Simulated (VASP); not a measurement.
# Ag (Fd-3m) in VASP: further runs

Runs on Ag. Level: PBE. Tasks: single point, relaxation of cell and atoms.

All numbers are computed with VASP 6.6.1; they aren't measurements. Logs are shortened: lines on timing, memory, paths and dates and some standing lists are left out, and cuts for length are marked.

## 1. The cell of the first run

It takes space group Fd-3m (No. 227, cubic). Conventional cell: a = 7.868 Å, b = 7.868 Å, c = 7.868 Å, α = 90.00°, β = 90.00°, γ = 90.00°. Ag (site symmetry -3m) has 6 Ag at 2.78 Å within 3.7 Å.

## 2. Single point, PBE

The input, INCAR:

```
PREC     = Accurate       # precision mode
ENCUT    = 520            # plane-wave cutoff, eV
EDIFF    = 1E-6           # SCF threshold, eV
ISMEAR   = 0              # smearing method
SIGMA    = 0.1            # smearing width, eV
LREAL    = False          # projectors in reciprocal space
LASPH    = True           # aspherical terms in the spheres
NELM     = 80             # most SCF steps
ALGO     = Normal         # electronic algorithm
ISIF     = 2              # what is computed and relaxed
LWAVE    = False          # write WAVECAR
LCHARG   = False          # write CHGCAR
GGA      = PE             # functional
NBANDS   = 30             # bands
```

The input, KPOINTS:

```
regular mesh
0
Gamma
  8 8 8
```

The input, POSCAR:

```
Ag
1.0
    0.0000000000      3.9340860165      3.9340860165
    3.9340860165      0.0000000000      3.9340860165
    3.9340860165      3.9340860165      0.0000000000
Ag
4
Direct
    0.6250000000      0.6250000000      0.6250000000
    0.1250000000      0.6250000000      0.6250000000
    0.6250000000      0.6250000000      0.1250000000
    0.6250000000      0.1250000000      0.6250000000
```

Potentials or basis: VASP PAW PBE potentials, release 64 (Ag).

Started as:

```console
cat potpaw_PBE.64/Ag/POTCAR > POTCAR
mpirun -np 1 vasp_std > vasp.out
```

OUTCAR:

```text
PREC = Accurate
   ENCUT = 520
   EDIFF = 1E-6
   ISMEAR = 0
   LREAL = False
   LASPH = True
   NELM = 80
   ISIF = 2
   GGA = PE

 ion  position               nearest neighbor table
   1  0.625  0.625  0.625-   2 2.78   3 2.78   4 2.78   3 2.78   4 2.78   2 2.78
   2  0.125  0.625  0.625-   1 2.78   3 2.78   4 2.78   1 2.78   3 2.78   4 2.78
   3  0.625  0.625  0.125-   1 2.78   1 2.78   2 2.78   4 2.78   4 2.78   2 2.78
   4  0.625  0.125  0.625-   1 2.78   3 2.78   1 2.78   2 2.78   3 2.78   2 2.78

  LATTYP: Found a face centered cubic cell.
 ALAT       =     7.8681720330

  Lattice vectors:

 A1 = (   0.0000000000,   3.9340860165,   3.9340860165)
 A2 = (   3.9340860165,   0.0000000000,   3.9340860165)
 A3 = (   3.9340860165,   3.9340860165,   0.0000000000)

Analysis of symmetry for initial positions (statically):
=====================================================================
 Subroutine PRICEL returns:
 Original cell was already a primitive cell.

 Routine SETGRP: Setting up the symmetry group for a
 face centered cubic supercell.

 Subroutine GETGRP returns: Found 48 space group operations
 (whereof 24 operations were pure point group operations)
 out of a pool of 48 trial point group operations.

The static configuration has the point symmetry T_d .
 The point group associated with its full space group is O_h .

Analysis of symmetry for dynamics (positions and initial velocities):
=====================================================================
 Subroutine PRICEL returns:
 Original cell was already a primitive cell.

 Routine SETGRP: Setting up the symmetry group for a
 face centered cubic supercell.

 Subroutine GETGRP returns: Found 48 space group operations
 (whereof 24 operations were pure point group operations)
 out of a pool of 48 trial point group operations.

The dynamic configuration has the point symmetry T_d .
 The point group associated with its full space group is O_h .

 Subroutine INISYM returns: Found 48 space group operations
 (whereof 24 operations are pure point group operations),
 and found     1 'primitive' translations

----------------------------------------------------------------------------------------

                                     Primitive cell

  volume of cell :     121.7760

  direct lattice vectors                    reciprocal lattice vectors
     0.000000000  3.934086016  3.934086016    -0.127094323  0.127094323  0.127094323
[... 86 lines left out ...]
   LSORBIT =      F    spin-orbit coupling
   LASPH  =      T    aspherical Exc in radial PAW
   ENCUT  =  520.0 eV  38.22 Ry    6.18 a.u.  10.34 10.34 10.34*2*pi/ulx,y,z
   NELM   =     80;   NELMIN=  2; NELMDL= -5     # of ELM steps
   EDIFF  = 0.1E-05   stopping-criterion for ELM
   LREAL  =      F    real-space projection
   EDIFFG = 0.1E-04   stopping-criterion for IOM
   NSW    =      0    number of steps for IOM
   IBRION =     -1    ionic relax: 0-MD 1-quasi-New 2-CG
   NFREE  =      0    steps in history (QN), initial steepest desc. (CG)
   ISIF   =      2    stress and relaxation
   ISYM   =      2    0-nonsym 1-usesym 2-fastsym
   POTIM  = 0.5000    time-step for ionic-motion
   TEBEG  =    0.0;   TEEND  =   0.0 temperature during run
   PSTRESS=    0.0 pullay stress
   NELECT =      44.0000    total number of electrons
   NUPDOWN=      -1.0000    fix difference up-down
   EMIN   =  10.00;   EMAX   =-10.00  energy-range for DOS
   EFERMI =   0.00;   METHOD = LEGACY
   ISMEAR =     0;   SIGMA  =   0.10  broadening in eV -4-tet -1-fermi 0-gaus
   EFERMI_NEDOS =   21; number of points for ismear=-14 and -15
   IALGO  =     38    algorithm
   IMIX   =      4    mixing-type and parameters
     AMIX     =   0.40;   BMIX     =  1.00
     AMIX_MAG =   1.60;   BMIX_MAG =  1.00
  volume/ion in A,a.u.               =      30.44       205.45
  Fermi-wavevector in a.u.,A,eV,Ry     =   1.166018  2.203454 18.498449  1.359598
  Thomas-Fermi vector in A             =   2.302536
   LORBIT       =      0    0 simple, 1 ext, 2 COOP (PROOUT), +10 PAW based schemes
   GGA     = PE    functional components
   LHFCALC =     F    Hartree Fock is set to
   AEXX    =    0.0000 exact exchange contribution
   IVDW    =     0    specifies the selected vdW correction
   LEPSILON=     F    determine dielectric tensor
   LRPA    =     F    only Hartree local field effects (RPA)
 non-spin polarized calculation
 Gauss-broadening in eV      SIGMA  =   0.10
  energy-cutoff  :      520.00
  volume of cell :      121.78
 maximum number of plane-waves:      3306
 NGX is ok and might be reduce to    42
   NGX = 21   NGY = 21   NGZ = 21

 number of electron      44.0000018 magnetization

 Free energy of the ion-electron system (eV)
  ---------------------------------------------------
  ext. energy  EPLUGINS =         0.00000000
  ---------------------------------------------------
  free energy    TOTEN  =        -9.02939811 eV

  energy without entropy =       -9.02079427  energy(sigma->0) =       -9.02509619

 E-fermi :   2.8345     XC(G=0):  -8.5154

 val. band max:        2.7959616661   @ k =  -0.2500   0.3750   0.1250
 cond. band min:       2.9000354036   @ k =  -0.3750   0.2500   0.0000
 fundamental gap:      0.1040737375
 Fermi energy:         2.8344995111

 k-point     1 :       0.0000    0.0000    0.0000
  band No.  band energies     occupation
      1      -3.9810      2.00000
      2      -2.6493      2.00000
      3      -2.6493      2.00000
      4      -2.6493      2.00000
      5      -2.2247      2.00000
      6      -2.2247      2.00000
[... 781 lines left out ...]
     29      10.0680      0.00000
     30      11.0471      0.00000

 [... further k-points ...]
[... 5 lines left out ...]
  --------------------------------------------------------------------------------------
  -------------------------------------------------------------------------------------
  Total        0.0054788      0.0054788      0.0054788     -0.0000000      0.0000000      0.0000000
  in kB        0.0720839      0.0720839      0.0720839     -0.0000000      0.0000000      0.0000000
  external PRESSURE =       0.0720839 kB  Pullay stress =       0.0000000 kB

 VOLUME and BASIS-vectors are now :
 -----------------------------------------------------------------------------
  energy-cutoff  :      520.00
  volume of cell :      121.78
      direct lattice vectors                 reciprocal lattice vectors
     0.000000000  3.934086016  3.934086016    -0.127094323  0.127094323  0.127094323
     3.934086016  0.000000000  3.934086016     0.127094323 -0.127094323  0.127094323
     3.934086016  3.934086016  0.000000000     0.127094323  0.127094323 -0.127094323

 POSITION                                       TOTAL-FORCE (eV/Angst)
 -----------------------------------------------------------------------------------
      4.91761      4.91761      4.91761         0.000000     -0.000000     -0.000000
      4.91761      2.95056      2.95056         0.000000      0.000000      0.000000
      2.95056      2.95056      4.91761        -0.000000      0.000000      0.000000
      2.95056      4.91761      2.95056        -0.000000     -0.000000     -0.000000
 -----------------------------------------------------------------------------------
    total drift:                                0.000000      0.000000      0.000000

  FREE ENERGIE OF THE ION-ELECTRON SYSTEM (eV)
  ---------------------------------------------------
  free  energy   TOTEN  =        -9.0293981130 eV

  energy  without entropy=       -9.0207942700  energy(sigma->0) =       -9.02509619
```

stdout:

```text
POSCAR found type information on POSCAR Ag
 POSCAR found :  1 types and       4 ions
 scaLAPACK will be used
 LDA part: xc-table for (Slater+PW92), standard interpolation
 POSCAR, INCAR and KPOINTS ok, starting setup
 FFT: planning ... GRIDC
 FFT: planning ... GRID_SOFT
 FFT: planning ... GRID
 WAVECAR not read
 entering main loop
```

Wall time 72 s (1 thread of Intel Xeon 6975P-C (Granite Rapids), shared host); peak memory 0.28 GiB.

Results:

| Quantity | Value |
| --- | --- |
| Free energy | -9.0294 eV |
| Pressure | 0.0 GPa |
| Band gap on the k mesh | zero (band 22 reaches 3.87 eV, above the bottom of band 23 at 2.79 eV) |

## 3. Relaxation of cell and atoms, PBE

This run uses another cell than the first one, of 30.69 Å³/atom, 1.008 times its volume.

The input, INCAR:

```
SYSTEM = Ag
PREC = Accurate
ENCUT = 600
EDIFF = 1E-6
ISMEAR = 0
SIGMA = 0.1
LREAL = .False.
LASPH = .True.
NELM = 60
ALGO = Fast
ISIF = 3
LWAVE = .False.
LCHARG = .False.
GGA = PE
IBRION = 2
NSW = 90
EDIFFG = -0.025
```

The input, KPOINTS:

```
regular mesh
0
Gamma
  8 8 8
  0 0 0
```

The input, POSCAR:

```
Ag
1.0
    0.0000000000      3.9447104809      3.9447104809
    3.9447104809      0.0000000000      3.9447104809
    3.9447104809      3.9447104809      0.0000000000
Ag
4
Direct
    0.6250000000      0.6250000000      0.6250000000
    0.1250000000      0.6250000000      0.6250000000
    0.6250000000      0.6250000000      0.1250000000
    0.6250000000      0.1250000000      0.6250000000
```

Potentials or basis: VASP PAW PBE potentials, release 64 (Ag).

Started as:

```console
cat potpaw_PBE.64/Ag/POTCAR > POTCAR
mpirun -np 1 vasp_std > vasp.out
```

Run time: 1.9 min. Hardware: 1 thread of Intel Xeon 6975P-C (Granite Rapids), shared host; peak memory 0.36 GiB.

The run converged. Its results:

| Quantity | Value |
| --- | --- |
| Free energy | -9.0292 eV |
| Relaxed volume | 30.44 Å³/atom |
| Relaxed cell | a = 5.563 Å, b = 5.563 Å, c = 5.563 Å, α = 60.00°, β = 60.00°, γ = 60.00° |
| Space group after relaxing (to 0.05 Å) | Fd-3m (No. 227) |
| Energy gained by relaxing | 0.2 meV/atom |
| Ionic steps | 2 |
| Pressure after relaxing | 0.0 GPa |
| Band gap on the k mesh | zero (band 22 reaches 3.87 eV, above the bottom of band 23 at 2.79 eV) |

Step by step:
```csv
step,energy change (eV),largest force (eV/Å),pressure (GPa),volume (Å³)
1,0.0000,0.0000,-0.29,122.77
2,-0.0010,0.0000,0.02,121.77
```

Final structure:
```
CELL_PARAMETERS angstrom
0.00000 3.93397 3.93397
3.93397 0.00000 3.93397
3.93397 3.93397 0.00000
ATOMIC_POSITIONS crystal
Ag 0.62500 0.62500 0.62500
Ag 0.12500 0.62500 0.62500
Ag 0.62500 0.62500 0.12500
Ag 0.62500 0.12500 0.62500
```

Levels at points of the mesh, in eV from the Fermi level:
```
           k point  band 20  band 21  band 22  band 23  band 24  band 25
(0.00, 0.00, 0.00)    -2.33    -2.33     1.04     2.76     2.76     2.76
(0.50, 0.00, 0.00)    -3.09    -2.33    -2.26     1.77     3.31     3.31
(0.50, 0.50, 0.00)    -3.28    -2.40    -2.40     1.50     1.50     2.30
```
